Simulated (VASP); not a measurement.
# TlV (P4/mmm) in VASP: notebook

Runs on TlV. Level: PBE. Tasks: single point, relaxation of cell and atoms.

Program: VASP 6.6.1. These are calculated values, not measurements. Logs are shortened: lines on timing, memory, paths and dates and some standing lists are left out, and cuts for length are marked.

## Step 1: The cell of the first run

It takes space group P4/mmm (No. 123, tetragonal). Conventional cell: a = 2.962 Å, b = 2.962 Å, c = 4.221 Å, α = 90.00°, β = 90.00°, γ = 90.00°. Within 3.9 Å of V (site symmetry 4/mmm) lie 4 V at 2.96 Å and 8 Tl at 2.97 Å. Within 3.9 Å of Tl (site symmetry 4/mmm) lie 4 Tl at 2.96 Å and 8 V at 2.97 Å.

## Step 2: Single point, PBE

INCAR reads:

```
PREC = Accurate
ENCUT = 520
EDIFF = 1E-6
ISMEAR = 0
SIGMA = 0.1
LREAL = F
LASPH = T
NELM = 100
ALGO = Fast
ISIF = 2
LWAVE = F
LCHARG = T
GGA = PE
LELF = T
LVHAR = T
NBANDS = 20
```

KPOINTS reads:

```
regular mesh
0
Gamma
  18 18 14
```

POSCAR reads:

```
TlV
1.0
    2.9615695340      0.0000000000      0.0000000000
    0.0000000000      2.9615695340      0.0000000000
    0.0000000000      0.0000000000      4.2213750752
V Tl
1 1
Direct
    0.0000000000      0.0000000000      0.0000000000
    0.5000000000      0.5000000000      0.5000000000
```

Potentials or basis: VASP PAW PBE potentials, release 64 (V_sv, Tl_d).

The run is started by

```sh
$ cat potpaw_PBE.64/V_sv/POTCAR potpaw_PBE.64/Tl_d/POTCAR > POTCAR
$ mpirun -np 1 vasp_std > vasp.out
```

OUTCAR:

```text
PREC = Accurate
   ENCUT = 520
   EDIFF = 1E-6
   ISMEAR = 0
   LREAL = F
   LASPH = T
   NELM = 100
   ISIF = 2
   GGA = PE

 ion  position               nearest neighbor table
   1  0.000  0.000  0.000-   2 2.97   2 2.97   2 2.97   2 2.97   2 2.97   2 2.97   2 2.97   2 2.97

   2  0.500  0.500  0.500-   1 2.97   1 2.97   1 2.97   1 2.97   1 2.97   1 2.97   1 2.97   1 2.97

  LATTYP: Found a simple tetragonal cell.
 ALAT       =     2.9615695340
 C/A-ratio  =     1.4253844209

  Lattice vectors:

 A1 = (   2.9615695340,   0.0000000000,   0.0000000000)
 A2 = (   0.0000000000,   2.9615695340,   0.0000000000)
 A3 = (   0.0000000000,   0.0000000000,   4.2213750752)

Analysis of symmetry for initial positions (statically):
=====================================================================
 Subroutine PRICEL returns:
 Original cell was already a primitive cell.

 Routine SETGRP: Setting up the symmetry group for a
 simple tetragonal supercell.

 Subroutine GETGRP returns: Found 16 space group operations
 (whereof 16 operations were pure point group operations)
 out of a pool of 16 trial point group operations.

The static configuration has the point symmetry D_4h.

Analysis of symmetry for dynamics (positions and initial velocities):
=====================================================================
 Subroutine PRICEL returns:
 Original cell was already a primitive cell.

 Routine SETGRP: Setting up the symmetry group for a
 simple tetragonal supercell.

 Subroutine GETGRP returns: Found 16 space group operations
 (whereof 16 operations were pure point group operations)
 out of a pool of 16 trial point group operations.

The dynamic configuration has the point symmetry D_4h.

 Subroutine INISYM returns: Found 16 space group operations
 (whereof 16 operations are pure point group operations),
 and found     1 'primitive' translations

----------------------------------------------------------------------------------------

                                     Primitive cell

  volume of cell :      37.0252

  direct lattice vectors                    reciprocal lattice vectors
     2.961569534  0.000000000  0.000000000     0.337658795  0.000000000  0.000000000
     0.000000000  2.961569534  0.000000000     0.000000000  0.337658795  0.000000000
     0.000000000  0.000000000  4.221375075     0.000000000  0.000000000  0.236889635

  length of vectors
     2.961569534  2.961569534  4.221375075     0.337658795  0.337658795  0.236889635

  position of ions in fractional coordinates (direct lattice)
     0.000000000  0.000000000  0.000000000
     0.500000000  0.500000000  0.500000000

  ion indices of the primitive-cell ions
   primitive index   ion index
                 1           1
                 2           2

----------------------------------------------------------------------------------------

 KPOINTS: regular mesh

Automatic generation of k-mesh.
 Grid dimensions read from file:
 generate k-points for:   18   18   14

 Generating k-lattice:

  Cartesian coordinates                     Fractional coordinates (reciprocal lattice)
     0.018758822  0.000000000  0.000000000     0.055555556  0.000000000  0.000000000
     0.000000000  0.018758822  0.000000000     0.000000000  0.055555556  0.000000000
     0.000000000  0.000000000  0.016920688     0.000000000  0.000000000  0.071428571

  Length of vectors
     0.018758822  0.018758822  0.016920688

  Shift w.r.t. Gamma in fractional coordinates (k-lattice)
     0.000000000  0.000000000  0.000000000

 Subroutine IBZKPT returns following result:
 ===========================================

 Found    440 irreducible k-points:

 Following reciprocal coordinates:
            Coordinates               Weight
  0.000000  0.000000  0.000000      1.000000
  0.055556  0.000000  0.000000      4.000000
  0.111111  0.000000  0.000000      4.000000
  0.166667  0.000000  0.000000      4.000000
  0.222222  0.000000  0.000000      4.000000
  0.277778  0.000000  0.000000      4.000000
[... 16 lines left out ...]
  0.277778  0.111111  0.000000      8.000000
  0.333333  0.111111  0.000000      8.000000
 [... further k-points ...]
   k-points           NKPTS =    440   k-points in BZ     NKDIM =    440   number of bands    NBANDS=     20
   number of dos      NEDOS =    301   number of ions     NIONS =      2
   total plane-waves  NPLWV =  18432
   dimension x,y,z NGX =    24 NGY =   24 NGZ =   32
   dimension x,y,z NGXF=    48 NGYF=   48 NGZF=   64
   ions per type =               1   1
   NGX,Y,Z   is equivalent  to a cutoff of  13.47, 13.47, 12.60 a.u.
   NGXF,Y,Z  is equivalent  to a cutoff of  26.94, 26.94, 25.20 a.u.
 SYSTEM =  unknown system
   PREC   = accura    normal or accurate (medium, high low for compatibility)
   ISTART =      0    job   : 0-new  1-cont  2-samecut
   ICHARG =      2    charge: 1-file 2-atom 10-const
   ISPIN  =      1    spin polarized calculation?
   LNONCOLLINEAR =      F non collinear calculations
   LSORBIT =      F    spin-orbit coupling
   LASPH  =      T    aspherical Exc in radial PAW
   ENCUT  =  520.0 eV  38.22 Ry    6.18 a.u.   5.51  5.51  7.85*2*pi/ulx,y,z
   NELM   =    100;   NELMIN=  2; NELMDL= -5     # of ELM steps
   EDIFF  = 0.1E-05   stopping-criterion for ELM
   LREAL  =      F    real-space projection
   EDIFFG = 0.1E-04   stopping-criterion for IOM
   NSW    =      0    number of steps for IOM
   IBRION =     -1    ionic relax: 0-MD 1-quasi-New 2-CG
   NFREE  =      0    steps in history (QN), initial steepest desc. (CG)
   ISIF   =      2    stress and relaxation
   ISYM   =      2    0-nonsym 1-usesym 2-fastsym
   POTIM  = 0.5000    time-step for ionic-motion
   TEBEG  =    0.0;   TEEND  =   0.0 temperature during run
   PSTRESS=    0.0 pullay stress
   NELECT =      26.0000    total number of electrons
   NUPDOWN=      -1.0000    fix difference up-down
   EMIN   =  10.00;   EMAX   =-10.00  energy-range for DOS
   EFERMI =   0.00;   METHOD = LEGACY
   ISMEAR =     0;   SIGMA  =   0.10  broadening in eV -4-tet -1-fermi 0-gaus
   EFERMI_NEDOS =   21; number of points for ismear=-14 and -15
   IALGO  =     68    algorithm
   IMIX   =      4    mixing-type and parameters
     AMIX     =   0.40;   BMIX     =  1.00
     AMIX_MAG =   1.60;   BMIX_MAG =  1.00
  volume/ion in A,a.u.               =      18.51       124.93
  Fermi-wavevector in a.u.,A,eV,Ry     =   1.455124  2.749786 28.808784  2.117386
  Thomas-Fermi vector in A             =   2.572195
   LORBIT       =      0    0 simple, 1 ext, 2 COOP (PROOUT), +10 PAW based schemes
   GGA     = PE    functional components
   LHFCALC =     F    Hartree Fock is set to
   AEXX    =    0.0000 exact exchange contribution
   IVDW    =     0    specifies the selected vdW correction
   LEPSILON=     F    determine dielectric tensor
   LRPA    =     F    only Hartree local field effects (RPA)
 non-spin polarized calculation
 RMM-DIIS sequential band-by-band and
 Gauss-broadening in eV      SIGMA  =   0.10
  energy-cutoff  :      520.00
  volume of cell :       37.03
 maximum number of plane-waves:      1021
 NGX is ok and might be reduce to    24

 number of electron      26.0000013 magnetization

 Free energy of the ion-electron system (eV)
  ---------------------------------------------------
  ext. energy  EPLUGINS =         0.00000000
  ---------------------------------------------------
  free energy    TOTEN  =        -9.86065541 eV

  energy without entropy =       -9.84804020  energy(sigma->0) =       -9.85434780

 E-fermi :   9.6766     XC(G=0): -11.9067

 val. band max:        9.6663616241   @ k =   0.2778   0.2778   0.2143
 cond. band min:       9.6771362587   @ k =   0.5000   0.3333   0.1429
 fundamental gap:      0.0107746346
 Fermi energy:         9.6765990013

 k-point     1 :       0.0000    0.0000    0.0000
  band No.  band energies     occupation
      1     -54.8873      2.00000
      2     -28.7874      2.00000
      3     -28.6247      2.00000
      4     -28.6247      2.00000
      5      -3.3644      2.00000
      6      -2.9815      2.00000
[... 12 lines left out ...]
     19      17.0199      0.00000
     20      22.7150      0.00000

 k-point     2 :       0.0556    0.0000    0.0000
  band No.  band energies     occupation
      1     -54.8868      2.00000
      2     -28.7869      2.00000
      3     -28.6302      2.00000
      4     -28.6243      2.00000
      5      -3.3412      2.00000
      6      -2.9526      2.00000
[... 12 lines left out ...]
     19      17.1288      0.00000
     20      22.7309      0.00000

 k-point     3 :       0.1111    0.0000    0.0000
  band No.  band energies     occupation
      1     -54.8853      2.00000
      2     -28.7853      2.00000
      3     -28.6460      2.00000
      4     -28.6230      2.00000
      5      -3.2854      2.00000
      6      -2.8610      2.00000
[... 12 lines left out ...]
     19      17.4469      0.00000
     20      22.7097      0.00000

 k-point     4 :       0.1667    0.0000    0.0000
  band No.  band energies     occupation
      1     -54.8829      2.00000
      2     -28.7829      2.00000
      3     -28.6701      2.00000
      4     -28.6210      2.00000
      5      -3.2229      2.00000
      6      -2.7076      2.00000
[... 12 lines left out ...]
     19      17.9517      0.00000
     20      22.4421      0.00000

 k-point     5 :       0.2222    0.0000    0.0000
  band No.  band energies     occupation
      1     -54.8801      2.00000
      2     -28.7799      2.00000
      3     -28.6995      2.00000
      4     -28.6186      2.00000
      5      -3.1665      2.00000
      6      -2.5182      2.00000
[... 12 lines left out ...]
     19      18.6153      0.00000
     20      21.8849      0.00000
[... 353 lines left out ...]
      6      -2.6679      2.00000
[... 12 lines left out ...]
     19      16.4530      0.00000
     20      22.7175      0.00000

 k-point    22 :       0.2222    0.1111    0.0000
  band No.  band energies     occupation
      1     -54.8780      2.00000
      2     -28.7777      2.00000
      3     -28.6974      2.00000
      4     -28.6394      2.00000
      5      -3.0004      2.00000
      6      -2.5023      2.00000
[... 12 lines left out ...]
     19      16.9442      0.00000
     20      22.2878      0.00000

 k-point    23 :       0.2778    0.1111    0.0000
  band No.  band energies     occupation
      1     -54.8750      2.00000
      2     -28.7745      2.00000
      3     -28.7284      2.00000
      4     -28.6367      2.00000
      5      -2.9435      2.00000
      6      -2.3976      2.00000
[... 12 lines left out ...]
     19      17.5408      0.00000
     20      20.9486      0.00000

 k-point    24 :       0.3333    0.1111    0.0000
  band No.  band energies     occupation
      1     -54.8721      2.00000
      2     -28.7715      2.00000
      3     -28.7575      2.00000
      4     -28.6341      2.00000
      5      -2.8998      2.00000
      6      -2.5060      2.00000
[... 12 lines left out ...]
     19      18.2079      0.00000
     20      19.8287      0.00000

 [... further k-points ...]

------------------------ aborting loop because EDIFF is reached ----------------------------------------

  FORCE on cell =-STRESS in cart. coord.  units (eV):
  Direction    XX          YY          ZZ          XY          YZ          ZX
  --------------------------------------------------------------------------------------
  -------------------------------------------------------------------------------------
  Total        0.0133137      0.0133137      0.0119282      0.0000000      0.0000000     -0.0000000
  in kB        0.5761191      0.5761191      0.5161627      0.0000000      0.0000000     -0.0000000
  external PRESSURE =       0.5561336 kB  Pullay stress =       0.0000000 kB

 VOLUME and BASIS-vectors are now :
 -----------------------------------------------------------------------------
  energy-cutoff  :      520.00
  volume of cell :       37.03
      direct lattice vectors                 reciprocal lattice vectors
     2.961569534  0.000000000  0.000000000     0.337658795  0.000000000  0.000000000
     0.000000000  2.961569534  0.000000000     0.000000000  0.337658795  0.000000000
     0.000000000  0.000000000  4.221375075     0.000000000  0.000000000  0.236889635

 POSITION                                       TOTAL-FORCE (eV/Angst)
 -----------------------------------------------------------------------------------
      0.00000      0.00000      0.00000         0.000000      0.000000      0.000000
      1.48078      1.48078      2.11069         0.000000      0.000000      0.000000
 -----------------------------------------------------------------------------------
    total drift:                                0.000000      0.000000     -0.000000

  FREE ENERGIE OF THE ION-ELECTRON SYSTEM (eV)
  ---------------------------------------------------
  free  energy   TOTEN  =        -9.8606554135 eV

  energy  without entropy=       -9.8480401955  energy(sigma->0) =       -9.85434780
```

Run time: 5.6 min. Hardware: 1 thread of Intel Xeon 8259CL, shared host; peak memory 0.42 GiB.

What came out:

```yaml
Free_energy: -9.8607 eV
Pressure: 0.1 GPa
Band_gap_on_the_k_mesh: zero (bands 13 and 14 overlap by 0.61 eV)
```

Levels at points of the mesh, in eV from the Fermi level:
```
           k point  band 10  band 11  band 12  band 13  band 14  band 15  band 16  band 17
(0.00, 0.00, 0.00)   -10.92    -1.68    -1.38    -1.09     0.77     0.77     1.33     4.34
(0.50, 0.00, 0.00)    -6.32    -5.12    -2.16    -1.22     0.25     0.73     2.19     5.31
(0.50, 0.50, 0.00)    -3.89    -1.24    -1.24    -0.24    -0.24     0.01     1.70     1.92
(0.00, 0.00, 0.50)    -9.63    -5.92    -1.50    -0.53     0.29     0.29     1.30     9.92
(0.50, 0.00, 0.50)    -6.21    -3.57    -2.07    -1.38     0.49     0.49     0.82     1.58
(0.50, 0.50, 0.50)    -2.77    -2.70    -2.70    -1.47     0.38     1.92     3.46     3.46
```

Caveat: spin-orbit coupling is left out, which moves the levels of the heavy elements.

## Step 3: Relaxation of cell and atoms, PBE

INCAR reads:

```
SYSTEM = TlV
ALGO     = Fast           ! electronic algorithm
EDIFF    = 1E-6           ! SCF threshold, eV
EDIFFG   = -0.01          ! ionic threshold
ENCUT    = 600            ! plane-wave cutoff, eV
GGA      = PE             ! functional
IBRION   = 2              ! ionic algorithm
ISIF     = 3              ! what is computed and relaxed
ISMEAR   = 0              ! smearing method
LASPH    = .TRUE.         ! aspherical terms in the spheres
LCHARG   = .FALSE.        ! write CHGCAR
LREAL    = .FALSE.        ! projectors in reciprocal space
LWAVE    = .FALSE.        ! write WAVECAR
NELM     = 80             ! most SCF steps
NSW      = 100            ! ionic steps
PREC     = Accurate       ! precision mode
SIGMA    = 0.1            ! smearing width, eV
```

KPOINTS reads:

```
k-points
0
G
  18 18 14
  0 0 0
```

POSCAR reads:

```
TlV
1.0
    2.9612534615      0.0000000000      0.0000000000
    0.0000000000      2.9612534615      0.0000000000
    0.0000000000      0.0000000000      4.2163138831
V Tl
1 1
Direct
    0.0000000000      0.0000000000      0.0000000000
    0.5000000000      0.5000000000      0.5000000000
```

Potentials or basis: VASP PAW PBE potentials, release 64 (V_sv, Tl_d).

The run is started by

```sh
$ cat potpaw_PBE.64/V_sv/POTCAR potpaw_PBE.64/Tl_d/POTCAR > POTCAR
$ mpirun -np 1 vasp_std > vasp.out
```

Wall time 8 min (1 thread of Intel Xeon 8259CL, shared host); peak memory 0.47 GiB.

The run converged. Its results:

```
Free energy                           : -9.8605 eV
Relaxed volume                        : 18.54 Å³/atom
Relaxed cell                          : a = 2.964 Å, b = 2.964 Å, c = 4.221 Å, α = 90.00°, β = 90.00°, γ = 90.00°
Space group after relaxing (to 0.1 Å) : P4/mmm (No. 123)
Energy gained by relaxing             : 0.0 meV/atom
Ionic steps                           : 2
Pressure after relaxing               : -0.1 GPa
Band gap on the k mesh                : zero (bands 13 and 14 overlap by 0.60 eV)
```

Final structure:
```
CELL_PARAMETERS angstrom
2.96378 0.00000 0.00000
0.00000 2.96378 0.00000
0.00000 0.00000 4.22145
ATOMIC_POSITIONS crystal
V 0.00000 0.00000 0.00000
Tl 0.50000 0.50000 0.50000
```

Levels at points of the mesh, in eV from the Fermi level:
```
           k point  band 10  band 11  band 12  band 13  band 14  band 15  band 16  band 17
(0.00, 0.00, 0.00)   -10.91    -1.68    -1.38    -1.08     0.76     0.76     1.33     4.34
(0.50, 0.00, 0.00)    -6.32    -5.11    -2.16    -1.22     0.25     0.73     2.19     5.31
(0.50, 0.50, 0.00)    -3.89    -1.24    -1.24    -0.24    -0.24     0.01     1.69     1.91
(0.00, 0.00, 0.50)    -9.62    -5.91    -1.50    -0.52     0.29     0.29     1.30     9.91
(0.50, 0.00, 0.50)    -6.21    -3.56    -2.07    -1.38     0.48     0.49     0.82     1.58
(0.50, 0.50, 0.50)    -2.77    -2.70    -2.70    -1.48     0.38     1.91     3.46     3.46
```

Caveat: spin-orbit coupling is left out, which moves the levels of the heavy elements.
